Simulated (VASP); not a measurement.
# TiO2 (P4_2/mnm) in VASP: a series of runs

TiO2 is run at these levels: LDA; tasks: single point.

All numbers are computed with VASP 6.6.1; they aren't measurements. Logs are shortened: lines on timing, memory, paths and dates and some standing lists are left out, and cuts for length are marked.

### Step 1. The cell of the first run

It takes space group P4_2/mnm (No. 136, tetragonal). Conventional cell: a = 4.769 Å, b = 4.769 Å, c = 2.938 Å, α = 90.00°, β = 90.00°, γ = 90.00°. Within 2.6 Å of Ti (site symmetry mmm) lie 6 O at 1.98 to 2.05 Å. O (site symmetry m2m) has 3 Ti at 1.98 to 2.05 Å and 1 O at 2.64 Å within 2.7 Å.

### Step 2. Single point, LDA (11.14 Å³/atom)

The input, INCAR:

```
ALGO = Normal
EDIFF = 1E-7
ENCUT = 520
ISIF = 2
ISMEAR = 0
LASPH = True
LCHARG = False
LREAL = False
LWAVE = False
NBANDS = 33
NELM = 60
PREC = Accurate
SIGMA = 0.05
```

The input, KPOINTS:

```
k-points
0
Gamma
  8 8 10
```

The input, POSCAR:

```
TiO2
1.0
    4.7688070912      0.0000000000      0.0000000000
    0.0000000000      4.7688070912      0.0000000000
    0.0000000000      0.0000000000      2.9380620489
Ti O
2 4
Direct
    0.0000000000      0.0000000000      0.0000000000
    0.5000000000      0.5000000000      0.5000000000
    0.3039457556      0.3039457556      0.0000000000
    0.1960542444      0.8039457556      0.5000000000
    0.6960542444      0.6960542444      0.0000000000
    0.8039457556      0.1960542444      0.5000000000
```

Potentials or basis: VASP PAW LDA potentials, release 64 (Ti_sv, O).

Command:

```sh
> cat potpaw_LDA.64/Ti_sv/POTCAR potpaw_LDA.64/O/POTCAR > POTCAR
> mpirun -np 1 vasp_std > vasp.out
```

OUTCAR:

```text
EDIFF = 1E-7
   ENCUT = 520
   ISIF = 2
   ISMEAR = 0
   LASPH = True
   LREAL = False
   NELM = 60
   PREC = Accurate

 ion  position               nearest neighbor table
   1  0.000  0.000  0.000-   4 1.98   6 1.98   4 1.98   6 1.98   5 2.05   3 2.05
   2  0.500  0.500  0.500-   3 1.98   5 1.98   3 1.98   5 1.98   4 2.05   6 2.05
   3  0.304  0.304  0.000-   2 1.98   2 1.98   1 2.05
   4  0.196  0.804  0.500-   1 1.98   1 1.98   2 2.05
   5  0.696  0.696  0.000-   2 1.98   2 1.98   1 2.05
   6  0.804  0.196  0.500-   1 1.98   1 1.98   2 2.05

  LATTYP: Found a simple tetragonal cell.
 ALAT       =     4.7688070912
 C/A-ratio  =     0.6161000000

  Lattice vectors:

 A1 = (   4.7688070912,   0.0000000000,   0.0000000000)
 A2 = (   0.0000000000,   4.7688070912,   0.0000000000)
 A3 = (   0.0000000000,   0.0000000000,   2.9380620489)

Analysis of symmetry for initial positions (statically):
=====================================================================
 Subroutine PRICEL returns:
 Original cell was already a primitive cell.

 Routine SETGRP: Setting up the symmetry group for a
 simple tetragonal supercell.

 Subroutine GETGRP returns: Found 16 space group operations
 (whereof  8 operations were pure point group operations)
 out of a pool of 16 trial point group operations.

The static configuration has the point symmetry D_2h.
 The point group associated with its full space group is D_4h.

Analysis of symmetry for dynamics (positions and initial velocities):
=====================================================================
 Subroutine PRICEL returns:
 Original cell was already a primitive cell.

 Routine SETGRP: Setting up the symmetry group for a
 simple tetragonal supercell.

 Subroutine GETGRP returns: Found 16 space group operations
 (whereof  8 operations were pure point group operations)
 out of a pool of 16 trial point group operations.

The dynamic configuration has the point symmetry D_2h.
 The point group associated with its full space group is D_4h.

 Subroutine INISYM returns: Found 16 space group operations
 (whereof  8 operations are pure point group operations),
 and found     1 'primitive' translations

----------------------------------------------------------------------------------------

                                     Primitive cell

  volume of cell :      66.8160

  direct lattice vectors                    reciprocal lattice vectors
     4.768807091  0.000000000  0.000000000     0.209696048  0.000000000  0.000000000
     0.000000000  4.768807091  0.000000000     0.000000000  0.209696048  0.000000000
     0.000000000  0.000000000  2.938062049     0.000000000  0.000000000  0.340360409

  length of vectors
     4.768807091  4.768807091  2.938062049     0.209696048  0.209696048  0.340360409

  position of ions in fractional coordinates (direct lattice)
     0.000000000  0.000000000  0.000000000
     0.500000000  0.500000000  0.500000000
     0.303945756  0.303945756  0.000000000
     0.196054244  0.803945756  0.500000000
     0.696054244  0.696054244  0.000000000
     0.803945756  0.196054244  0.500000000

  ion indices of the primitive-cell ions
   primitive index   ion index
                 1           1
                 2           2
                 3           3
                 4           4
                 5           5
                 6           6

----------------------------------------------------------------------------------------

 KPOINTS: k-points

Automatic generation of k-mesh.
 Grid dimensions read from file:
 generate k-points for:    8    8   10

 Generating k-lattice:

  Cartesian coordinates                     Fractional coordinates (reciprocal lattice)
     0.026212006  0.000000000  0.000000000     0.125000000  0.000000000  0.000000000
     0.000000000  0.026212006  0.000000000     0.000000000  0.125000000  0.000000000
     0.000000000  0.000000000  0.034036041     0.000000000  0.000000000  0.100000000

  Length of vectors
     0.026212006  0.026212006  0.034036041

  Shift w.r.t. Gamma in fractional coordinates (k-lattice)
     0.000000000  0.000000000  0.000000000

 Subroutine IBZKPT returns following result:
 ===========================================

 Found     90 irreducible k-points:

 Following reciprocal coordinates:
            Coordinates               Weight
  0.000000  0.000000  0.000000      1.000000
  0.125000  0.000000  0.000000      4.000000
  0.250000  0.000000  0.000000      4.000000
  0.375000  0.000000  0.000000      4.000000
  0.500000  0.000000  0.000000      2.000000
  0.125000  0.125000  0.000000      4.000000
[... 16 lines left out ...]
  0.375000  0.125000  0.100000     16.000000
  0.500000  0.125000  0.100000      8.000000
 [... further k-points ...]
   k-points           NKPTS =     90   k-points in BZ     NKDIM =     90   number of bands    NBANDS=     33
   number of dos      NEDOS =    301   number of ions     NIONS =      6
   total plane-waves  NPLWV =  31104
   dimension x,y,z NGX =    36 NGY =   36 NGZ =   24
   dimension x,y,z NGXF=    72 NGYF=   72 NGZF=   48
   ions per type =               2   4
   NGX,Y,Z   is equivalent  to a cutoff of  12.55, 12.55, 13.58 a.u.
   NGXF,Y,Z  is equivalent  to a cutoff of  25.10, 25.10, 27.16 a.u.
 SYSTEM =  unknown system
   PREC   = accura    normal or accurate (medium, high low for compatibility)
   ISTART =      0    job   : 0-new  1-cont  2-samecut
   ICHARG =      2    charge: 1-file 2-atom 10-const
   ISPIN  =      1    spin polarized calculation?
   LNONCOLLINEAR =      F non collinear calculations
   LSORBIT =      F    spin-orbit coupling
   LASPH  =      T    aspherical Exc in radial PAW
   ENCUT  =  520.0 eV  38.22 Ry    6.18 a.u.   8.87  8.87  5.46*2*pi/ulx,y,z
   NELM   =     60;   NELMIN=  2; NELMDL= -5     # of ELM steps
   EDIFF  = 0.1E-06   stopping-criterion for ELM
   LREAL  =      F    real-space projection
   EDIFFG = 0.1E-05   stopping-criterion for IOM
   NSW    =      0    number of steps for IOM
   IBRION =     -1    ionic relax: 0-MD 1-quasi-New 2-CG
   NFREE  =      0    steps in history (QN), initial steepest desc. (CG)
   ISIF   =      2    stress and relaxation
   ISYM   =      2    0-nonsym 1-usesym 2-fastsym
   POTIM  = 0.5000    time-step for ionic-motion
   TEBEG  =    0.0;   TEEND  =   0.0 temperature during run
   PSTRESS=    0.0 pullay stress
   NELECT =      48.0000    total number of electrons
   NUPDOWN=      -1.0000    fix difference up-down
   EMIN   =  10.00;   EMAX   =-10.00  energy-range for DOS
   EFERMI =   0.00;   METHOD = LEGACY
   ISMEAR =     0;   SIGMA  =   0.05  broadening in eV -4-tet -1-fermi 0-gaus
   EFERMI_NEDOS =   21; number of points for ismear=-14 and -15
   IALGO  =     38    algorithm
   IMIX   =      4    mixing-type and parameters
     AMIX     =   0.40;   BMIX     =  1.00
     AMIX_MAG =   1.60;   BMIX_MAG =  1.00
  volume/ion in A,a.u.               =      11.14        75.15
  Fermi-wavevector in a.u.,A,eV,Ry     =   1.466206  2.770728 29.249274  2.149761
  Thomas-Fermi vector in A             =   2.581971
   LORBIT       =      0    0 simple, 1 ext, 2 COOP (PROOUT), +10 PAW based schemes
   GGA     = CA    functional components
   LHFCALC =     F    Hartree Fock is set to
   AEXX    =    0.0000 exact exchange contribution
   IVDW    =     0    specifies the selected vdW correction
   LEPSILON=     F    determine dielectric tensor
   LRPA    =     F    only Hartree local field effects (RPA)
 non-spin polarized calculation
 Gauss-broadening in eV      SIGMA  =   0.05
  energy-cutoff  :      520.00
  volume of cell :       66.82
 maximum number of plane-waves:      1823
 NGX is ok and might be reduce to    36

 number of electron      47.9999977 magnetization

 Free energy of the ion-electron system (eV)
  ---------------------------------------------------
  ext. energy  EPLUGINS =         0.00000000
  ---------------------------------------------------
  free energy    TOTEN  =       -58.35870811 eV

  energy without entropy =      -58.35870811  energy(sigma->0) =      -58.35870811

 E-fermi :   3.9950     XC(G=0): -11.6263

 val. band max:        3.7169855734   @ k =   0.0000   0.0000   0.0000
 cond. band min:       5.3878647130   @ k =   0.5000   0.5000   0.0000
 fundamental gap:      1.6708791396
 Fermi energy:         3.9949885404

 k-point     1 :       0.0000    0.0000    0.0000
  band No.  band energies     occupation
      1     -52.5320      2.00000
      2     -52.5202      2.00000
      3     -29.1791      2.00000
      4     -29.1791      2.00000
      5     -29.0556      2.00000
      6     -29.0556      2.00000
[... 25 lines left out ...]
     32       9.9416      0.00000
     33       9.9423      0.00000

 k-point     2 :       0.1250    0.0000    0.0000
  band No.  band energies     occupation
      1     -52.5315      2.00000
      2     -52.5207      2.00000
      3     -29.1754      2.00000
      4     -29.1751      2.00000
      5     -29.0600      2.00000
      6     -29.0597      2.00000
[... 25 lines left out ...]
     32       9.8986      0.00000
     33       9.9074      0.00000

 k-point     3 :       0.2500    0.0000    0.0000
  band No.  band energies     occupation
      1     -52.5303      2.00000
      2     -52.5219      2.00000
      3     -29.1649      2.00000
      4     -29.1639      2.00000
      5     -29.0720      2.00000
      6     -29.0710      2.00000
[... 25 lines left out ...]
     32       9.7945      0.00000
     33       9.8189      0.00000

 k-point     4 :       0.3750    0.0000    0.0000
  band No.  band energies     occupation
      1     -52.5283      2.00000
      2     -52.5238      2.00000
      3     -29.1504      2.00000
      4     -29.1491      2.00000
      5     -29.0876      2.00000
      6     -29.0863      2.00000
[... 25 lines left out ...]
     32       9.6936      0.00000
     33       9.7681      0.00000

 k-point     5 :       0.5000    0.0000    0.0000
  band No.  band energies     occupation
      1     -52.5261      2.00000
      2     -52.5261      2.00000
      3     -29.1410      2.00000
      4     -29.1410      2.00000
      5     -29.0962      2.00000
      6     -29.0962      2.00000
[... 604 lines left out ...]
 k-point    22 :       0.2500    0.1250    0.1000
  band No.  band energies     occupation
      1     -52.5256      2.00000
      2     -52.5183      2.00000
      3     -29.1673      2.00000
      4     -29.1390      2.00000
      5     -29.0877      2.00000
      6     -29.0565      2.00000
[... 25 lines left out ...]
     32       9.4289      0.00000
     33       9.7556      0.00000

 k-point    23 :       0.3750    0.1250    0.1000
  band No.  band energies     occupation
      1     -52.5239      2.00000
      2     -52.5199      2.00000
      3     -29.1575      2.00000
      4     -29.1315      2.00000
      5     -29.0962      2.00000
      6     -29.0687      2.00000
[... 25 lines left out ...]
     32       9.3045      0.00000
     33       9.7112      0.00000

 k-point    24 :       0.5000    0.1250    0.1000
  band No.  band energies     occupation
      1     -52.5219      2.00000
      2     -52.5219      2.00000
      3     -29.1429      2.00000
      4     -29.1429      2.00000
      5     -29.0847      2.00000
      6     -29.0847      2.00000
[... 25 lines left out ...]
     32       9.0723      0.00000
     33       9.6628      0.00000

 [... further k-points ...]

------------------------ aborting loop because EDIFF is reached ----------------------------------------

  FORCE on cell =-STRESS in cart. coord.  units (eV):
  Direction    XX          YY          ZZ          XY          YZ          ZX
  --------------------------------------------------------------------------------------
  -------------------------------------------------------------------------------------
  Total       -8.6268928     -8.6268928     -6.7046457     -0.0000000      0.0000000      0.0000000
  in kB     -206.8638055   -206.8638055   -160.7703439     -0.0000000      0.0000000      0.0000000
  external PRESSURE =    -191.4993183 kB  Pullay stress =       0.0000000 kB

 VOLUME and BASIS-vectors are now :
 -----------------------------------------------------------------------------
  energy-cutoff  :      520.00
  volume of cell :       66.82
      direct lattice vectors                 reciprocal lattice vectors
     4.768807091  0.000000000  0.000000000     0.209696048  0.000000000  0.000000000
     0.000000000  4.768807091  0.000000000     0.000000000  0.209696048  0.000000000
     0.000000000  0.000000000  2.938062049     0.000000000  0.000000000  0.340360409

 POSITION                                       TOTAL-FORCE (eV/Angst)
 -----------------------------------------------------------------------------------
      0.00000      0.00000      0.00000         0.000000     -0.000000     -0.000000
      2.38440      2.38440      1.46903         0.000000     -0.000000     -0.000000
      1.44946      1.44946      0.00000         0.369085      0.369085      0.000000
      0.93494      3.83386      1.46903        -0.369085      0.369085     -0.000000
      3.31935      3.31935      0.00000        -0.369085     -0.369085     -0.000000
      3.83386      0.93494      1.46903         0.369085     -0.369085     -0.000000
 -----------------------------------------------------------------------------------
    total drift:                                0.000000      0.000000      0.000000

  FREE ENERGIE OF THE ION-ELECTRON SYSTEM (eV)
  ---------------------------------------------------
  free  energy   TOTEN  =       -58.3587081097 eV

  energy  without entropy=      -58.3587081097  energy(sigma->0) =      -58.35870811
```

It took 2.1 min on 1 thread of Intel Xeon 6975P-C (Granite Rapids), shared host; peak memory 0.26 GiB.

Results:

| Property | Result |
| --- | --- |
| Free energy | -58.3587 eV |
| Pressure | -19.1 GPa |
| Largest force | 0.522 eV/Å |
| Band gap on the k mesh | 1.67 eV |

Forces on the atoms (eV/Å):
```
Ti   0.000  0.000  0.000
Ti   0.000  0.000  0.000
O    0.369  0.369  0.000
O   -0.369  0.369  0.000
O   -0.369 -0.369  0.000
O    0.369 -0.369  0.000
```

Stress tensor (GPa, compression positive):
```
-20.69   0.00   0.00
  0.00 -20.69   0.00
  0.00   0.00 -16.08
```

Caveat: the cell stands under tension. A k mesh can miss the band edges.

### Step 3. Single point, LDA (11.14 Å³/atom)

The input, INCAR:

```
SYSTEM = TiO2
PREC     = Accurate       ! precision mode
ENCUT    = 520            ! plane-wave cutoff, eV
EDIFF    = 1E-6           ! SCF threshold, eV
ISMEAR   = 0              ! smearing method
SIGMA    = 0.05           ! smearing width, eV
LREAL    = .False.        ! projectors in reciprocal space
LASPH    = .True.         ! aspherical terms in the spheres
NELM     = 60             ! most SCF steps
ALGO     = Normal         ! electronic algorithm
ISIF     = 2              ! what is computed and relaxed
LWAVE    = .False.        ! write WAVECAR
LCHARG   = .False.        ! write CHGCAR
GGA      = CA             ! functional
NBANDS   = 33             ! bands
```

The input, KPOINTS:

```
Automatic mesh
0
Gamma
  8 8 10
  0 0 0
```

POSCAR: that of step 2 with these lines changed.

```diff
@@ -2,5 +2,5 @@
 1.0
-    4.7688070912      0.0000000000      0.0000000000
-    0.0000000000      4.7688070912      0.0000000000
-    0.0000000000      0.0000000000      2.9380620489
+    4.5200923961      0.0000000000      0.0000000000
+    0.0000000000      4.5200923961      0.0000000000
+    0.0000000000      0.0000000000      3.2702868486
 Ti O
```

Potentials or basis: VASP PAW LDA potentials, release 64 (Ti_sv, O).

Command:

```sh
> cat potpaw_LDA.64/Ti_sv/POTCAR potpaw_LDA.64/O/POTCAR > POTCAR
> mpirun -np 1 vasp_std > vasp.out
```

Run time: 1.8 min. Hardware: 1 thread of Intel Xeon 6975P-C (Granite Rapids), shared host; peak memory 0.26 GiB.

Results (log left out):

| Item | Value |
| --- | --- |
| Free energy | -57.7901 eV |
| Pressure | -22.5 GPa |
| Largest force | 0.097 eV/Å |
| Band gap on the k mesh | 1.61 eV |

Forces on the atoms (eV/Å):
```
Ti   0.000  0.000  0.000
Ti   0.000  0.000  0.000
O    0.069  0.069  0.000
O   -0.069  0.069  0.000
O   -0.069 -0.069  0.000
O    0.069 -0.069  0.000
```

Stress tensor (GPa, compression positive):
```
-13.54   0.00   0.00
  0.00 -13.54   0.00
  0.00   0.00 -40.51
```

Levels at points of the mesh, in eV from the valence-band top:
| k point | band 20 | band 21 | band 22 | band 23 | band 24 | band 25 | band 26 | band 27 | band 28 | band 29 |
| --- | --- | --- | --- | --- | --- | --- | --- | --- | --- | --- |
| (0.00, 0.00, 0.00) | -2.09 | -0.85 | -0.25 | -0.25 | 0.00 | 1.61 | 1.97 | 1.98 | 1.98 | 2.03 |
| (0.50, 0.00, 0.00) | -2.82 | -2.08 | -2.08 | -0.61 | -0.61 | 2.21 | 2.21 | 2.63 | 2.63 | 3.01 |
| (0.50, 0.50, 0.00) | -1.75 | -1.65 | -1.65 | -0.81 | -0.81 | 1.73 | 1.73 | 2.02 | 2.02 | 3.24 |
| (0.00, 0.00, 0.50) | -2.50 | -2.03 | -2.03 | -1.15 | -1.15 | 2.08 | 2.08 | 2.88 | 2.88 | 3.34 |
| (0.50, 0.00, 0.50) | -2.31 | -1.81 | -1.81 | -0.85 | -0.85 | 1.72 | 1.72 | 2.19 | 2.19 | 3.53 |
| (0.50, 0.50, 0.50) | -1.97 | -1.20 | -1.20 | -0.47 | -0.47 | 2.16 | 2.16 | 2.44 | 2.44 | 2.90 |

Caveat: the stress differs along the axes, from -41 to -14 GPa.

### Step 4. Single point, LDA (11.14 Å³/atom)

The input, INCAR:

```
SYSTEM = TiO2
ALGO     = Normal         ! electronic algorithm
EDIFF    = 1E-6           ! SCF threshold, eV
ENCUT    = 520            ! plane-wave cutoff, eV
ISIF     = 2              ! what is computed and relaxed
ISMEAR   = 0              ! smearing method
LASPH    = .True.         ! aspherical terms in the spheres
LCHARG   = .False.        ! write CHGCAR
LREAL    = .False.        ! projectors in reciprocal space
LWAVE    = .False.        ! write WAVECAR
NBANDS   = 33             ! bands
NELM     = 80             ! most SCF steps
PREC     = Accurate       ! precision mode
SIGMA    = 0.05           ! smearing width, eV
```

The input, KPOINTS:

```
k-points
0
Gamma
  8 8 10
  0 0 0
```

POSCAR: that of step 3 with these lines changed.

```diff
@@ -2,5 +2,5 @@
 1.0
-    4.5200923961      0.0000000000      0.0000000000
-    0.0000000000      4.5200923961      0.0000000000
-    0.0000000000      0.0000000000      3.2702868486
+    4.8332044938      0.0000000000      0.0000000000
+    0.0000000000      4.8332044938      0.0000000000
+    0.0000000000      0.0000000000      2.8602904194
 Ti O
```

Command:

```sh
> cat potpaw_LDA.64/Ti_sv/POTCAR potpaw_LDA.64/O/POTCAR > POTCAR
> mpirun -np 1 vasp_std > vasp.out
```

Wall time 69 s (1 thread of Intel Xeon 6975P-C (Granite Rapids), shared host); peak memory 0.26 GiB.

It converged, with:

```yaml
Free_energy: -58.2466 eV
Pressure: -17.3 GPa
Largest_force: 0.608 eV/Å
Band_gap_on_the_k_mesh: 1.72 eV (least direct gap 1.75 eV)
```

Forces in eV/Å, atoms in the order of the input:
```
Ti   0.000  0.000  0.000
Ti   0.000  0.000  0.000
O    0.430  0.430  0.000
O   -0.430  0.430  0.000
O   -0.430 -0.430  0.000
O    0.430 -0.430  0.000
```

Stress tensor (GPa, compression positive):
```
-22.48   0.00   0.00
  0.00 -22.48   0.00
  0.00   0.00  -6.83
```

Levels at points of the mesh, in eV from the valence-band top:
```tsv
k point	band 22	band 23	band 24	band 25	band 26	band 27
(0.00, 0.00, 0.00)	-0.33	-0.27	-0.01	1.73	1.87	2.69
(0.50, 0.00, 0.00)	-0.95	-0.57	-0.57	2.33	2.33	3.07
(0.50, 0.50, 0.00)	-0.96	-0.72	-0.72	1.72	1.72	2.72
(0.00, 0.00, 0.50)	-1.76	-1.29	-1.29	2.84	2.84	3.46
(0.50, 0.00, 0.50)	-1.82	-0.77	-0.77	1.93	1.93	3.64
(0.50, 0.50, 0.50)	-0.94	-0.61	-0.61	2.57	2.57	3.06
```

Caveat: the stress differs along the axes, from -22 to -7 GPa. A k mesh can miss the band edges.

### Step 5. The runs side by side

| cell | gap on the mesh (eV) | pressure (GPa) | largest force (eV/Å) |
| --- | --- | --- | --- |
| a = 4.769, b = 4.769, c = 2.938 Å, 6 atoms | 1.67 | -19.1 | 0.52 |
| a = 4.520, b = 4.520, c = 3.270 Å, 6 atoms | 1.61 | -22.5 | 0.10 |
| a = 4.833, b = 4.833, c = 2.860 Å, 6 atoms | 1.72 | -17.3 | 0.61 |

Alike in all rows: task single point; level LDA; potentials or basis VASP PAW LDA potentials, release 64 (Ti_sv, O); no spin polarisation; k mesh 8 × 8 × 10; cutoff (eV) 520; smearing gaussian 0.05 eV.

Caveats: the cell stands under tension (at least some runs); the stress differs along the axes, from -41 to -14 GPa (at least some runs); the stress differs along the axes, from -22 to -7 GPa (at least some runs).

Total energies depend on the potentials used, so only differences within one code and one set of settings carry meaning.
